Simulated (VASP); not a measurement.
WS2 (n.pb), 3 atoms in the cell. The cell holds a slab with vacuum, 3 atoms: a = 3.146 Å, b = 3.146 Å, c = 25.435 Å, α = 90.00°, β = 90.00°, γ = 120.00°. 

- Program: VASP 6.6.1
- Task: single point
- Functional: PBEsol
- Potentials or basis: VASP PAW PBE potentials, release 64 (S, W_sv)
- Cutoff: 400 eV
- k mesh: 12 × 12 × 1
- Occupations: gaussian, width 0.04 eV
- Spin: no spin polarisation
- Dipole correction: yes
- Further INCAR settings: ALGO = Normal; EDIFF = 1e-06; NBANDS = 20; NELMDL = -8

Potentials or basis: VASP PAW PBE potentials, release 64 (S, W_sv).

The run is started by

```sh
$ cat potpaw_PBE.64/S/POTCAR potpaw_PBE.64/W_sv/POTCAR > POTCAR
$ mpirun -np 1 vasp_std > vasp.out
```

Hardware: 1 thread of Intel Xeon 6975P-C, on a shared host.

How long does it take, and how much memory?

It took 110 s on 1 thread of Intel Xeon 6975P-C (shared host), peak memory 0.32 GiB. Counts: scf iterations 27, k points 19.
